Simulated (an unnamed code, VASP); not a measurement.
# ZnCd3Te4: VASP beside the unnamed code

Contents of INCAR:

```
SYSTEM = ZnCd3Te4
PREC = Accurate ; ENCUT = 500
EDIFF = 1E-6 ; ISMEAR = 0
SIGMA = 0.1 ; LREAL = .FALSE.
LASPH = .TRUE. ; NELM = 120
ALGO = Normal ; ISIF = 2
LWAVE = .FALSE. ; LCHARG = .FALSE.
GGA = PE ; NBANDS = 46
GGA_COMPAT = .FALSE.
```

KPOINTS

```
regular mesh
0
G
  4 4 2
  0 0 0
```

POSCAR

```
ZnCd3Te4
1.0
    4.3002804000      0.0000000000      0.0000000000
    0.0000000000      4.3002804000      0.0000000000
    0.0000000000      0.0000000000     12.1630297300
Zn Cd Te
1 3 4
Direct
    0.0000000000      0.0000000000      0.0000000000
    0.5000000000      0.5000000000      0.2500000000
    0.0000000000      0.0000000000      0.5000000000
    0.5000000000      0.5000000000      0.7500000000
    0.0000000000      0.0000000000      0.2500000000
    0.5000000000      0.5000000000      0.5000000000
    0.0000000000      0.0000000000      0.7500000000
    0.5000000000      0.5000000000      0.0000000000
```

Input for the unnamed code:

```yaml
crystal:
  lattice:
    - [4.3002804, 0.0, 0.0]
    - [0.0, 4.3002804, 0.0]
    - [0.0, 0.0, 12.16302973]
  atoms:
    - { symbol: Zn, position: [0.0, 0.0, 0.0] }
    - { symbol: Cd, position: [0.5, 0.5, 0.25] }
    - { symbol: Cd, position: [0.0, 0.0, 0.5] }
    - { symbol: Cd, position: [0.5, 0.5, 0.75] }
    - { symbol: Te, position: [0.0, 0.0, 0.25] }
    - { symbol: Te, position: [0.5, 0.5, 0.5] }
    - { symbol: Te, position: [0.0, 0.0, 0.75] }
    - { symbol: Te, position: [0.5, 0.5, 0.0] }
basis:
  ecutwfc: 420
kpoints:
  mp_grid: { grid: [4, 4, 2] }
hamiltonian:
  xc: pbe
scf:
  occupations: { method: gaussian, width: 0.1 }
  lower_state_search: "off"
output:
  forces: true
  stress: true
  eigenvalues: true
```

Alike in both runs: task single point; functional PBE; k mesh 4 × 4 × 2; occupations gaussian, width 0.1 eV; no spin polarisation.

```csv
,VASP,unnamed code
version,VASP 6.6.1,unnamed code
potentials or method,"VASP PAW PBE potentials, release 64 (Zn, Cd, Te), cutoff 500 eV","scalar-relativistic, plane waves, PAW"
valence electrons in the cell,72,136
```

The unnamed code gave:

| Quantity | Value |
| --- | --- |
| gap on the k mesh at the Fermi level (eV) | none |
| pressure (GPa) | -0.5 |
| traceless stress, the component that is largest in VASP (GPa) | -0.64 |
| rms of the force components (eV/Å) | 0.089 |

Question: What did VASP give for the same quantities?

Answer: gap on the k mesh at the Fermi level (eV): none; pressure (GPa): -0.3; traceless stress, the component that is largest in VASP (GPa): -0.65; rms of the force components (eV/Å): 0.091.

Atom by atom the forces differ by 0.002 eV/Å (rms over components). A gap of «none» marks a metal or a gap that the smearing closes. The functional is the same, so the differences come from potentials, cutoffs and numerics. VASP's potentials hold 72 valence electrons a cell and the unnamed code's 136, so a difference there can come from the potentials and not from the codes.

The k mesh is coarse, so the values compare programs but aren't converged. Neither program's run includes spin-orbit coupling.

Run times:

- unnamed code: 23 s of wall time on 1 thread of an Intel Xeon at 2.5 GHz (Skylake/Cascade Lake), started by `dft run input.yaml --threads 1 --pin off --max-ram 2560MiB --backend cpu --events-out ev --progress --plain --runs-dir out`.

Each run was timed once on a shared host, so it is rough. A run may also have computed things that aren't shown. The unnamed code was a development build. These times show the scale of the cost.
